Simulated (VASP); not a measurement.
A run of VASP 6.6.1 is set up as follows.

Contents of INCAR:

```
ALGO = Normal ; EDIFF = 1E-6
ENCUT = 520 ; GGA = PS
ISIF = 2 ; ISMEAR = 0
ISPIN = 2 ; ISYM = 0
LASPH = True ; LCHARG = True
LELF = True ; LMAXMIX = 4
LORBIT = 11 ; LREAL = False
LVHAR = True ; LWAVE = False
MAGMOM = 4 ; NBANDS = 17
NELM = 150 ; PREC = Accurate
SIGMA = 0.005
```

Contents of KPOINTS:

```
k-points
0
Gamma
  1 1 1
```

Contents of POSCAR:

```
W
1.0
   15.0000000000      0.0000000000      0.0000000000
    0.0000000000     15.5000000000      0.0000000000
    0.0000000000      0.0000000000     16.0000000000
W
1
Direct
    0.5000000000      0.5000000000      0.5000000000
```

Potentials or basis: VASP PAW PBE potentials, release 64 (W_sv).

Run with:

```bash
$ cat potpaw_PBE.64/W_sv/POTCAR > POTCAR
$ mpirun -np 1 vasp_gam > vasp.out
```

Question: What does it give for the net moment?

Answer: 6.00 μB per cell.

Question: What does it give for the gap between the frontier levels?

Answer: 1.57 eV.

Caveat: spin-orbit coupling is left out, which moves the levels of the heavy elements.

The PBEsol single point behind this took 13 min (wall time) on one MPI rank of Intel Xeon Platinum 8559C (Emerald Rapids). The host was shared, so the time is rough.
